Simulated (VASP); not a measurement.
Here is a VASP 6.6.1 calculation.

INCAR

```
PREC     = Accurate       # precision mode
ENCUT    = 500            # plane-wave cutoff, eV
EDIFF    = 1E-7           # SCF threshold, eV
ISMEAR   = 0              # smearing method
SIGMA    = 0.2            # smearing width, eV
LREAL    = F              # projectors in reciprocal space
LASPH    = T              # aspherical terms in the spheres
NELM     = 120            # most SCF steps
ALGO     = Normal         # electronic algorithm
ISIF     = 3              # what is computed and relaxed
LWAVE    = F              # write WAVECAR
LCHARG   = F              # write CHGCAR
GGA      = PE             # functional
IBRION   = 2              # ionic algorithm
NSW      = 36             # ionic steps
EDIFFG   = -0.08          # ionic threshold
GGA_COMPAT= F            
NELMIN   = 4
```

The input KPOINTS:

```
Automatic mesh
0
Gamma
  5 5 5
```

Contents of POSCAR:

```
Rb2Ge
1.0
    0.0000000000      3.7234691500      3.7234691500
    3.7234691500      0.0000000000      3.7234691500
    3.7234691500      3.7234691500      0.0000000000
Rb Ge
2 1
Direct
    0.0000000000      0.0000000000      0.0000000000
    0.2500000000      0.2500000000      0.2500000000
    0.7500000000      0.7500000000      0.7500000000
```

Potentials or basis: VASP PAW PBE potentials, release 64 (Rb_sv, Ge_d).

Run with:

```bash
$ cat potpaw_PBE.64/Rb_sv/POTCAR potpaw_PBE.64/Ge_d/POTCAR > POTCAR
$ mpirun -np 1 vasp_std > vasp.out
```

Question: Estimate the band gap on the k mesh.

Answer: Zero (bands 16 and 17 overlap by 0.22 eV).

Question: Estimate the space group after relaxing (to 0.1 Å).

Answer: F-43m (No. 216).

Final structure:
```
Rb Ge
1.0
     0.00000    4.19964    4.19964
     4.19964    0.00000    4.19964
     4.19964    4.19964    0.00000
Rb Ge
2 1
Direct
  0.00000 0.00000 0.00000
  0.25000 0.25000 0.25000
  0.75000 0.75000 0.75000
```

Timing: the PBE cell relaxation behind this (3 atoms in its input) took 93 s of wall time on one MPI rank of Intel Xeon (Emerald Rapids). The host was shared, so the time is rough.
